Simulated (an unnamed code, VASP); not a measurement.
Sn3Te2O: VASP beside the unnamed code

Contents of INCAR:

```
SYSTEM = Sn3Te2O
  ALGO = Normal
  EDIFF = 1E-6
  ENCUT = 520
  GGA = PE
  ISIF = 2
  ISMEAR = 0
  LASPH = .True.
  LCHARG = .False.
  LREAL = .False.
  LWAVE = .False.
  NBANDS = 39
  NELM = 80
  PREC = Accurate
  SIGMA = 0.1
```

KPOINTS

```
k-points
0
Gamma
  3 3 3
  0 0 0
```

Contents of POSCAR:

```
Sn3Te2O
1.0
    3.1392018200      1.8124190100      5.2048270300
   -3.1392018200      1.8124190100      5.2048270300
    0.0000000000     -3.6248380300      5.2048270300
Sn Te O
3 2 1
Direct
    0.0000000000      0.5000000000      0.5000000000
    0.5000000000      0.0000000000      0.5000000000
    0.5000000000      0.5000000000      0.0000000000
    0.8774220300      0.8774220300      0.8774220300
    0.1225779700      0.1225779700      0.1225779700
    0.5000000000      0.5000000000      0.5000000000
```

Input for the unnamed code:

```yaml
crystal:
  lattice:
    - [3.13920182, 1.81241901, 5.20482703]
    - [-3.13920182, 1.81241901, 5.20482703]
    - [0.0, -3.62483803, 5.20482703]
  atoms:
    - { symbol: Sn, position: [0.0, 0.5, 0.5] }
    - { symbol: Sn, position: [0.5, 0.0, 0.5] }
    - { symbol: Sn, position: [0.5, 0.5, 0.0] }
    - { symbol: Te, position: [0.87742203, 0.87742203, 0.87742203] }
    - { symbol: Te, position: [0.12257797, 0.12257797, 0.12257797] }
    - { symbol: O, position: [0.5, 0.5, 0.5] }
basis:
  ecutwfc: 420
kpoints:
  mp_grid: { grid: [3, 3, 3] }
hamiltonian:
  xc: pbe
scf:
  occupations: { method: gaussian, width: 0.1 }
  lower_state_search: "off"
output:
  forces: true
  stress: true
  eigenvalues: true
```

Change from the starting cell: species swapped into the Li2ZnCu3 type (R-3m, No. 166).

Alike in both runs: task single point; functional PBE; k mesh 3 × 3 × 3; occupations gaussian, width 0.1 eV; no spin polarisation.

|  | VASP | unnamed code |
| --- | --- | --- |
| version | VASP 6.6.1 | unnamed code |
| potentials or method | VASP PAW PBE potentials, release 64 (Sn_d, Te, O) | scalar-relativistic, plane waves, PAW |
| plane-wave cutoff (eV) | 520 | 420 |
| valence electrons in the cell | 60 | 80 |

```csv
,VASP,unnamed code,unnamed code less VASP
gap on the k mesh at the Fermi level (eV),none,none,-
pressure (GPa),-5.9,-5.8,+0.06
"traceless stress, the component that is largest in VASP (GPa)",-5.62,-5.62,-0.001
rms of the force components (eV/Å),0.135,0.135,+0.0001
```

Atom by atom the forces differ by 0.000 eV/Å (rms over components). A gap of «none» marks a metal or a gap that the smearing closes. With one functional, cell and mesh, what is left measures potentials, basis and numerics. VASP's potentials hold 60 valence electrons a cell and the unnamed code's 80, so a difference there can come from the potentials and not from the codes.

The k mesh is coarse, so the values compare programs but aren't converged. Neither program's run includes spin-orbit coupling.

Run times:

- unnamed code: 6.2 s of wall time on 1 thread of an Intel Xeon at 2.5 GHz (Skylake/Cascade Lake), started by `dft run input.yaml --threads 1 --pin off --max-ram 2560MiB --backend cpu --events-out ev --progress --plain --runs-dir out`.

Each time is that of a single run on a host shared with other jobs, which can slow it. A time includes anything else that the run computed. The unnamed code was a development build.
